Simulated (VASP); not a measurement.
# Ca (Pm-3m) in VASP: notebook, part 2 of 2

VASP 6.6.1.

### 5 Electric field gradients, PBE (44.71 Å³/atom)

This run uses another cell than the first one, of 44.71 Å³/atom.

Input file INCAR:

```
SYSTEM = Ca
ALGO     = Normal         ! electronic algorithm
EDIFF    = 1E-8           ! SCF threshold, eV
ENCUT    = 520            ! plane-wave cutoff, eV
GGA      = PE             ! functional
ISIF     = 2              ! what is computed and relaxed
ISMEAR   = -1             ! smearing method
LASPH    = .TRUE.         ! aspherical terms in the spheres
LCHARG   = .FALSE.        ! write CHGCAR
LEFG     = .TRUE.       
LREAL    = .FALSE.        ! projectors in reciprocal space
LWAVE    = .FALSE.        ! write WAVECAR
NBANDS   = 11             ! bands
NELM     = 80             ! most SCF steps
PREC     = Accurate       ! precision mode
SIGMA    = 0.05           ! smearing width, eV
```

Input file KPOINTS:

```
k-points
0
G
  13 13 13
  0 0 0
```

Input file POSCAR:

```
Ca
1.0
    3.5492468169      0.0000000000      0.0000000000
    0.0000000000      3.5492468169      0.0000000000
    0.0000000000      0.0000000000      3.5492468169
Ca
1
Direct
    0.0000000000      0.0000000000      0.0000000000
```

Potentials or basis: VASP PAW PBE potentials, release 64 (Ca_sv).

Started as:

```console
> cat potpaw_PBE.64/Ca_sv/POTCAR > POTCAR
> mpirun -np 1 vasp_std > vasp.out
```

OUTCAR:

```text
SYSTEM = Ca
   EDIFF = 1E-8
   ENCUT = 520
   GGA = PE
   ISIF = 2
   ISMEAR = -1
   LASPH = .TRUE.
   LREAL = .FALSE.
   NELM = 80
   PREC = Accurate

 ion  position               nearest neighbor table
   1  0.000  0.000  0.000-

  LATTYP: Found a simple cubic cell.
 ALAT       =     3.5492468169

  Lattice vectors:

 A1 = (   3.5492468169,   0.0000000000,   0.0000000000)
 A2 = (   0.0000000000,   3.5492468169,   0.0000000000)
 A3 = (   0.0000000000,   0.0000000000,   3.5492468169)

Analysis of symmetry for initial positions (statically):
=====================================================================
 Subroutine PRICEL returns:
 Original cell was already a primitive cell.

 Routine SETGRP: Setting up the symmetry group for a
 simple cubic supercell.

 Subroutine GETGRP returns: Found 48 space group operations
 (whereof 48 operations were pure point group operations)
 out of a pool of 48 trial point group operations.

The static configuration has the point symmetry O_h .

Analysis of symmetry for dynamics (positions and initial velocities):
=====================================================================
 Subroutine PRICEL returns:
 Original cell was already a primitive cell.

 Routine SETGRP: Setting up the symmetry group for a
 simple cubic supercell.

 Subroutine GETGRP returns: Found 48 space group operations
 (whereof 48 operations were pure point group operations)
 out of a pool of 48 trial point group operations.

The dynamic configuration has the point symmetry O_h .

 Subroutine INISYM returns: Found 48 space group operations
 (whereof 48 operations are pure point group operations),
 and found     1 'primitive' translations

----------------------------------------------------------------------------------------

                                     Primitive cell

  volume of cell :      44.7104

  direct lattice vectors                    reciprocal lattice vectors
     3.549246817  0.000000000  0.000000000     0.281749918  0.000000000  0.000000000
     0.000000000  3.549246817  0.000000000     0.000000000  0.281749918  0.000000000
     0.000000000  0.000000000  3.549246817     0.000000000  0.000000000  0.281749918

  length of vectors
     3.549246817  3.549246817  3.549246817     0.281749918  0.281749918  0.281749918

  position of ions in fractional coordinates (direct lattice)
     0.000000000  0.000000000  0.000000000

  ion indices of the primitive-cell ions
   primitive index   ion index
                 1           1

----------------------------------------------------------------------------------------

 KPOINTS: k-points

Automatic generation of k-mesh.
 Grid dimensions read from file:
 generate k-points for:   13   13   13

 Generating k-lattice:

  Cartesian coordinates                     Fractional coordinates (reciprocal lattice)
     0.021673071  0.000000000  0.000000000     0.076923077  0.000000000  0.000000000
     0.000000000  0.021673071  0.000000000     0.000000000  0.076923077  0.000000000
[... 73 lines left out ...]
   ISMEAR =    -1;   SIGMA  =   0.05  broadening in eV -4-tet -1-fermi 0-gaus
   EFERMI_NEDOS =   21; number of points for ismear=-14 and -15
   IALGO  =     38    algorithm
   IMIX   =      4    mixing-type and parameters
     AMIX     =   0.40;   BMIX     =  1.00
     AMIX_MAG =   1.60;   BMIX_MAG =  1.00
  volume/ion in A,a.u.               =      44.71       301.72
  Fermi-wavevector in a.u.,A,eV,Ry     =   0.993738  1.877893 13.435964  0.987516
  Thomas-Fermi vector in A             =   2.125641
   LORBIT       =      0    0 simple, 1 ext, 2 COOP (PROOUT), +10 PAW based schemes
   GGA     = PE    functional components
   LHFCALC =     F    Hartree Fock is set to
   AEXX    =    0.0000 exact exchange contribution
   IVDW    =     0    specifies the selected vdW correction
   LEPSILON=     F    determine dielectric tensor
   LRPA    =     F    only Hartree local field effects (RPA)
 non-spin polarized calculation
  energy-cutoff  :      520.00
  volume of cell :       44.71
 maximum number of plane-waves:      1221
 NGX is ok and might be reduce to    28
   NGX = 13   NGY = 13   NGZ = 13

 number of electron      10.0000000 magnetization

 number of electron       9.9999998 magnetization

 Free energy of the ion-electron system (eV)
  ---------------------------------------------------
  ext. energy  EPLUGINS =         0.00000000
  ---------------------------------------------------
  free energy    TOTEN  =        -1.54046436 eV

  energy without entropy =       -1.53242699  energy(sigma->0) =       -1.53644567

 E-fermi :   1.6391     XC(G=0):  -7.5362

 val. band max:        1.6240016909   @ k =   0.4615   0.3846   0.2308
 cond. band min:       1.6518259815   @ k =   0.3846   0.3846   0.3077
 fundamental gap:      0.0278242906
 Fermi energy:         1.6391106531

 k-point     1 :       0.0000    0.0000    0.0000
  band No.  band energies     occupation
      1     -40.6327      2.00000
      2     -21.5292      2.00000
      3     -21.5292      2.00000
      4     -21.5292      2.00000
      5      -2.1433      2.00000
      6       2.4780      0.00000
      7       2.4780      0.00000
      8       5.6125      0.00000
      9       5.6125      0.00000
     10       5.6125      0.00000
     11      10.0124      0.00000
[... 309 lines left out ...]
 k-point    24 :       0.3846    0.3077    0.0000
  band No.  band energies     occupation
      1     -40.6084      2.00000
      2     -21.6790      2.00000
      3     -21.6389      2.00000
      4     -21.5047      2.00000
      5       0.6579      2.00000
      6       2.2003      0.00003
      7       3.4152      0.00000
      8       3.9613      0.00000
      9       4.7306      0.00000
     10       4.9818      0.00000
     11       6.9004      0.00000

 [... further k-points ...]

------------------------ aborting loop because EDIFF is reached ----------------------------------------

  FORCE on cell =-STRESS in cart. coord.  units (eV):
  Direction    XX          YY          ZZ          XY          YZ          ZX
  --------------------------------------------------------------------------------------
  -------------------------------------------------------------------------------------
  Total       -0.0702903     -0.0702903     -0.0702903     -0.0000000     -0.0000000     -0.0000000
  in kB       -2.5188202     -2.5188202     -2.5188202     -0.0000000     -0.0000000     -0.0000000
  external PRESSURE =      -2.5188202 kB  Pullay stress =       0.0000000 kB

 VOLUME and BASIS-vectors are now :
 -----------------------------------------------------------------------------
  energy-cutoff  :      520.00
  volume of cell :       44.71
      direct lattice vectors                 reciprocal lattice vectors
     3.549246817  0.000000000  0.000000000     0.281749918  0.000000000  0.000000000
     0.000000000  3.549246817  0.000000000     0.000000000  0.281749918  0.000000000
     0.000000000  0.000000000  3.549246817     0.000000000  0.000000000  0.281749918

 POSITION                                       TOTAL-FORCE (eV/Angst)
 -----------------------------------------------------------------------------------
      0.00000      0.00000      0.00000         0.000000      0.000000      0.000000
 -----------------------------------------------------------------------------------
    total drift:                               -0.000000     -0.000000     -0.000000

  FREE ENERGIE OF THE ION-ELECTRON SYSTEM (eV)
  ---------------------------------------------------
  free  energy   TOTEN  =        -1.5404643616 eV

  energy  without entropy=       -1.5324269871  energy(sigma->0) =       -1.53644567

 Electric field gradients (V/A^2)
---------------------------------------------------------------------
 ion       V_xx      V_yy      V_zz      V_xy      V_xz      V_yz
---------------------------------------------------------------------
   1      -0.000    -0.000     0.000     0.000    -0.000    -0.000
---------------------------------------------------------------------

 Electric field gradients after diagonalization (V/A^2)
 (convention: |V_zz| > |V_xx| > |V_yy|)
----------------------------------------------------------------------
 ion       V_xx      V_yy      V_zz     asymmetry (V_yy - V_xx)/ V_zz
----------------------------------------------------------------------
   1      -0.000    -0.000     0.000       0.219
----------------------------------------------------------------------

           NMR quadrupolar parameters

 Cq : quadrupolar parameter    Cq=e*Q*V_zz/h
 eta: asymmetry parameters     (V_yy - V_xx)/ V_zz
 Q  : nuclear electric quadrupole moment in mb (millibarn)
----------------------------------------------------------------------
 ion       Cq(MHz)       eta       Q (mb)
----------------------------------------------------------------------
   1       0.000       0.219       1.000
----------------------------------------------------------------------
```

It took 30 s on 1 thread of Intel Xeon Platinum 8259CL at 2.50GHz (Skylake/Cascade Lake), shared host; peak memory 0.18 GiB.

Results:

| Item | Value |
| --- | --- |
| Free energy | -1.5405 eV |
| Pressure | -0.3 GPa |
| Band gap on the k mesh | zero (bands 5 and 6 overlap by 1.01 eV) |
| Largest electric field gradient by atom | under 0.05 V/Å² on every atom |

### 6 The runs side by side

```csv
cell,gap on the mesh (eV),pressure (GPa)
"a = 3.460 Å, 1 atom",none,0.6
"a = 3.491 Å, 1 atom",none,0.3
"a = 3.520 Å, 1 atom",none,0.0
"a = 3.549 Å, 1 atom",none,-0.3
```

Alike in all rows: task electric field gradients; level PBE; potentials or basis VASP PAW PBE potentials, release 64 (Ca_sv); no spin polarisation; k mesh 13 × 13 × 13; cutoff (eV) 520; smearing fermi-dirac 0.05 eV.

Total energies depend on the potentials used, so only differences within one code and one set of settings carry meaning.

The gap in the log of VASP goes by the Fermi energy; the results here count the filled bands.